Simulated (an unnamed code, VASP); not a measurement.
**Two plane-wave programs on GaSb**

```xyz
2
Lattice="0.0161 3.0702 3.0432 3.0702 0.0161 3.0432 3.0862 3.0862 0.0000" Properties=species:S:1:pos:R:3 pbc="T T T"
Ga    0.0000    0.0000    0.0047
Sb    1.5431    1.5431    1.5169
```

Change from the starting cell: strained cell.

Alike in both runs: functional PBEsol; k mesh 10 × 10 × 10; occupations gaussian, width 0.1 eV; no spin polarisation.

The unnamed code relaxed the structure, and its values are those at the end. VASP's run is a single point on that final structure, the one shown.

|  | VASP | unnamed code |
| --- | --- | --- |
| version | VASP 6.6.1 | unnamed code |
| potentials or method | VASP PAW PBE potentials, release 64 (Ga_d, Sb), cutoff 520 eV | scalar-relativistic, plane waves, PAW |
| valence electrons in the cell | 18 | 28 |

The unnamed code gave:

| Property | Result |
| --- | --- |
| gap on the k mesh at the Fermi level (eV) | none |
| pressure (GPa) | -0.3 |

Q: Estimate VASP's values.

A: gap on the k mesh at the Fermi level (eV): none; pressure (GPa): -0.2.

VASP's potentials were made for PBE, not for PBEsol. A gap of «none» marks a metal or a gap that the smearing closes. The functional is the same, so the differences come from potentials, cutoffs and numerics. VASP's potentials hold 18 valence electrons a cell and the unnamed code's 28, so a difference there can come from the potentials and not from the codes. The unnamed code's warnings: stress scf threshold loose.

Neither program's run includes spin-orbit coupling.

How long it took:

- unnamed code: 11 s of wall time on 4 threads of an AMD EPYC 7R43 (Zen 3), started by `dft run input.yaml --threads 4 --pin off --max-ram 10240MiB --backend cpu --events-out ev --progress --plain --runs-dir out`.

Each time is that of a single run on a host shared with other jobs, which can slow it. The unnamed code's time covers its whole relaxation, of 3 steps. The unnamed code was a development build. These times show the scale of the cost.
